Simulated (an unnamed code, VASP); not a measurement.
# SrC4 in VASP and in the unnamed code

The input INCAR:

```
SYSTEM = SrC4
ALGO = Normal
EDIFF = 1E-6
EDIFFG = -0.04
ENCUT = 600
GGA = PE
IBRION = 2
ISIF = 3
ISMEAR = 0
LASPH = .True.
LCHARG = .False.
LREAL = .False.
LWAVE = .False.
NELM = 80
NSW = 90
PREC = Accurate
SIGMA = 0.1
```

File KPOINTS:

```
k-points
0
Gamma
  8 4 4
  0 0 0
```

POSCAR

```
SrC4
1.0
    2.4560180200      0.0000000000      0.0000000000
    0.0000000000      3.9221041200      0.0000000000
    0.0000000000      0.0000000000      4.2539479700
Sr C
1 4
Direct
    0.0000000000      0.5000000000      0.0000000000
    0.5000000000      0.0000000000      0.1666666700
    0.0000000000      0.0000000000      0.6666666700
    0.5000000000      0.0000000000      0.8333333300
    0.0000000000      0.0000000000      0.3333333300
```

Input for the unnamed code:

```yaml
crystal:
  lattice:
    - [2.45601802, 0.0, 0.0]
    - [0.0, 3.92210412, 0.0]
    - [0.0, 0.0, 4.25394797]
  atoms:
    - { symbol: Sr, position: [0.0, 0.5, 0.0] }
    - { symbol: C, position: [0.5, 0.0, 0.16666667] }
    - { symbol: C, position: [0.0, 0.0, 0.66666667] }
    - { symbol: C, position: [0.5, 0.0, 0.83333333] }
    - { symbol: C, position: [0.0, 0.0, 0.33333333] }
basis:
  ecutwfc: 420
kpoints:
  mp_grid: { grid: [8, 4, 4] }
hamiltonian:
  xc: pbe
scf:
  occupations: { method: gaussian, width: 0.1 }
  lower_state_search: "off"
output:
  forces: true
  stress: true
  eigenvalues: true
relax:
  adjacent_minimum: "off"
  f_tol: 0.04
  max_steps: 70
  cell: { stress_tol: 0.4 }
```

Alike in both runs: task relaxation of cell and atoms; functional PBE; k mesh 8 × 4 × 4; occupations gaussian, width 0.1 eV; no spin polarisation.

|  | VASP | unnamed code |
| --- | --- | --- |
| version | VASP 6.6.1 | unnamed code |
| potentials or method | VASP PAW PBE potentials, release 64 (Sr_sv, C) | scalar-relativistic, plane waves, PAW |
| plane-wave cutoff (eV) | 600 | 420 |
| valence electrons in the cell | 26 | 26 |

```tsv
	VASP	unnamed code	unnamed code less VASP
gap on the k mesh at the Fermi level, each at its own relaxed structure (eV)	none	none	-
relaxed volume (Å³/atom)	11.03	11.02	-0.011
relaxed length of the cell vector where the two differ most in proportion (Å)	2.634	2.630	-0.0034
```

A gap of «none» marks a metal or a gap that the smearing closes.

The k mesh is coarse, so the values compare programs but aren't converged. Noted on VASP's run: the volume moved by over 15 %.

How long it took:

|  | VASP | unnamed code |
| --- | --- | --- |
| wall time | not given | 17 s |
| run on | 1 core | 1 thread |
| processor | Intel Xeon Platinum 8259CL (Skylake/Cascade Lake) | Intel Xeon 6975P-C (Granite Rapids) |
| launch command | `mpirun -np 1 vasp_std > vasp.out` | `dft run input.yaml --threads 1 --pin off --max-ram 2048MiB --backend cpu --events-out ev --progress --plain --runs-dir out` |

Each run was timed once on a host shared with other jobs, which can slow it. The unnamed code's time covers its whole relaxation, of 13 steps. The unnamed code was a development build. These times show the scale of the cost.
